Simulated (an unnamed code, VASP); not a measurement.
**NaCl: VASP beside the unnamed code**

```
CELL_PARAMETERS angstrom
0.00000 2.73703 2.73703
2.73703 0.00000 2.73703
2.73703 2.73703 0.00000
ATOMIC_POSITIONS crystal
Cl 0.50000 0.50000 0.50000
Na 0.00000 0.00000 0.00000
```

Alike in both runs: task single point; functional r2SCAN; k mesh 8 × 8 × 8; occupations fermi-dirac, width 0.05 eV; no spin polarisation.

|  | VASP | unnamed code |
| --- | --- | --- |
| version | VASP 6.6.1 | unnamed code |
| potentials or method | VASP PAW PBE potentials, release 64 (Cl, Na_sv) | unnamed-code PAW |
| plane-wave cutoff (eV) | 1250 | 500 |
| valence electrons in the cell | 16 | 16 |

```tsv
	VASP	unnamed code	unnamed code less VASP
gap on the k mesh at the Fermi level (eV)	6.29	6.29	+0.001
least direct gap on the mesh (eV)	6.29	6.29	+0.001
pressure (GPa)	2.3	2.4	+0.07
```

VASP's potentials were made for PBE, not for r2SCAN.

Cost of the runs:

- unnamed code: 0.7 s of wall time on 2 threads of an AMD EPYC 9R45 (Zen 5), started by `dft run input.yaml --threads 2 --pin off --max-ram 5632MiB --backend cpu --events-out ev --progress --plain --runs-dir out`.

Each run was timed once on a shared host, so it is rough. A run may also have computed things that aren't shown. The unnamed code was a development build. These times show the scale of the cost.
